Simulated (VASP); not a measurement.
The system is CaB2.

```xyz
3
Lattice="3.6655 0.0000 0.0000 -1.8327 3.1744 0.0000 0.0000 0.0000 4.0569" Properties=species:S:1:pos:R:3 pbc="T T T"
Ca    0.0000    0.0000    0.0000
B     0.0000    2.1163    2.0285
B     1.8327    1.0581    2.0285
```

```yaml
Program: VASP 6.6.1
Task: relaxation of cell and atoms
Functional: r2SCAN
Potentials_or_basis: VASP PAW PBE potentials, release 64 (Ca_sv, B)
Cutoff: 600 eV
k_mesh: 6 × 6 × 6
Occupations: gaussian, width 0.1 eV
Spin: no spin polarisation
```

At the start: pressure -19.5 GPa; volume 15.73 Å³/atom.

**Question.** How do energy, volume and symmetry change on relaxing?

**Answer.** Over 8 steps the energy falls by 364.1 meV/atom and the volume is 12.23 Å³/atom (-22.3 %); space group P6/mmm (No. 191, to 0.1 Å) before and after.

The path:
```tsv
step	energy change (eV)	largest force (eV/Å)	pressure (GPa)	volume (Å³)
1	0.0000	0.0000	-19.53	47.20
2	-1.0571	0.0000	6.12	35.12
3	-1.0744	0.0000	2.07	36.15
4	-1.0743	0.0000	1.32	36.35
5	-1.0912	0.0000	-0.38	36.85
6	-1.0917	0.0000	-0.70	36.95
7	-1.0917	0.0000	-0.65	36.94
8	-1.0922	0.0000	0.17	36.68
```

Final structure:
```
Ca B
1.0
     3.22341    0.00000    0.00000
    -1.61171    2.79156    0.00000
     0.00000    0.00000    4.07678
Ca B
1 2
Cartesian
  -1.6117 2.7916 4.0768
  0.0000 1.8610 2.0384
  1.6117 0.9305 2.0384
```

Caveat: the volume moved by over 15 % at a fixed basis, so the end points are rough; the PAW data sets were made with another functional, which shifts forces and pressure a little.

Run time: the r2SCAN cell relaxation behind this (3 atoms in its input) took 6.6 min on one MPI rank of Intel Xeon Platinum 8259CL (Skylake/Cascade Lake). The command was `mpirun -np 1 vasp_std > vasp.out`. The host was shared, so the time is rough.
